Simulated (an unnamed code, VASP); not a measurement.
## TiO2 in VASP and in the unnamed code

```
Ti O
1.0
    -1.89935    1.89935    4.85099
     1.89935   -1.89935    4.85099
     1.89935    1.89935   -4.85099
Ti O
2 4
Direct
  0.75000 0.25000 0.50000
  0.00000 0.00000 0.00000
  0.54357 0.04357 0.50000
  0.79357 0.79357 0.00000
  0.20643 0.20643 0.00000
  0.95643 0.45643 0.50000
```

Alike in both runs: task single point; functional PBE; k mesh 8 × 8 × 8; no spin polarisation.

```csv
,VASP,unnamed code
version,VASP 6.6.1,unnamed code
potentials or method,"VASP PAW PBE potentials, release 64 (Ti_sv, O)","plane waves, PAW"
plane-wave cutoff (eV),520,420
occupations,"gaussian, width 0.01 eV",fixed
valence electrons in the cell,48,48
```

```tsv
	VASP	unnamed code	unnamed code less VASP
gap on the k mesh at the Fermi level (eV)	2.14	2.16	+0.023
pressure (GPa)	0.7	0.0	-0.67
rms of the force components (eV/Å)	0.009	0.000	-0.0086
```

Atom by atom the forces differ by 0.009 eV/Å (rms over components).

Run times:

|  | VASP | unnamed code |
| --- | --- | --- |
| wall time | not given | 3.1 s |
| run on | 1 core | 2 threads |
| processor | Intel Xeon 6975P-C (Granite Rapids) | Arm Neoverse V1 |
| launch command | `mpirun -np 1 vasp_std > vasp.out` | `dft run input.yaml --threads 2 --pin off --max-ram 3686MiB --backend cpu --events-out ev --progress --plain --runs-dir out` |

Each time is that of a single run on a host shared with other jobs, which can slow it. A run may also have computed things that aren't shown. The unnamed code was a development build. These times show the scale of the cost.
